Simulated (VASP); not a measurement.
Here is a VASP 6.6.1 calculation.

Contents of POSCAR:

```
CuI
1.0
    3.0418141384      3.0418141384      0.0000000000
   -3.0418141384      3.0418141384      0.0000000000
    0.0000000000      3.0418141384      2.9936269838
Cu I
1 1
Direct
    0.7500000000      0.2500000000      0.5000000000
    0.0000000000      0.0000000000      0.0000000000
```

File INCAR.step1:

```
PREC     = Accurate       # precision mode
ENCUT    = 520            # plane-wave cutoff, eV
ISMEAR   = 0              # smearing method
SIGMA    = 0.01           # smearing width, eV
LREAL    = F              # projectors in reciprocal space
LASPH    = T              # aspherical terms in the spheres
NELM     = 100            # most SCF steps
NBANDS   = 16             # bands
GGA      = PE             # functional
ALGO     = Normal         # electronic algorithm
EDIFF    = 1E-4           # SCF threshold, eV
LWAVE    = T              # write WAVECAR
LCHARG   = F              # write CHGCAR
```

INCAR.step2

```
PREC     = Accurate       # precision mode
ENCUT    = 520            # plane-wave cutoff, eV
EDIFF    = 1E-6           # SCF threshold, eV
ISMEAR   = 0              # smearing method
SIGMA    = 0.01           # smearing width, eV
LREAL    = F              # projectors in reciprocal space
LASPH    = T              # aspherical terms in the spheres
NELM     = 100            # most SCF steps
ALGO     = Normal         # electronic algorithm
ISIF     = 2              # what is computed and relaxed
LWAVE    = F              # write WAVECAR
LCHARG   = T              # write CHGCAR
METAGGA  = R2SCAN         # meta-GGA
LMIXTAU  = T            
LELF     = T              # ELF
LVHAR    = T            
NBANDS   = 16             # bands
ISTART   = 1
```

The input KPOINTS:

```
Automatic mesh
0
Gamma
  6 6 6
```

Potentials or basis: VASP PAW PBE potentials, release 64 (Cu, I).

The run is started by

```console
$ cat potpaw_PBE.64/Cu/POTCAR potpaw_PBE.64/I/POTCAR > POTCAR
$ cp INCAR.step1 INCAR
$ mpirun -np 1 vasp_std > vasp.out
$ cp INCAR.step2 INCAR
$ mpirun -np 1 vasp_std > vasp.out
```

Q: Estimate the band gap on the k mesh.

A: 1.61 eV.

Q: Predict the pressure.

A: -0.6 GPa.

Stress tensor (GPa, compression positive):
```
-0.71  0.00  0.00
 0.00 -0.71  0.00
 0.00  0.00 -0.43
```

Caveat: the cell differs from its parent crystal (in-plane strain +0.01); the PAW data sets were made with another functional, which shifts forces and pressure a little; spin-orbit coupling is left out, which moves the levels of the heavy elements.

A run of the r2SCAN single point behind this (2 atoms in its input) needed 36 s of wall time on one MPI rank of Intel Xeon 6975P-C (Granite Rapids). The host was shared, so the time is rough.
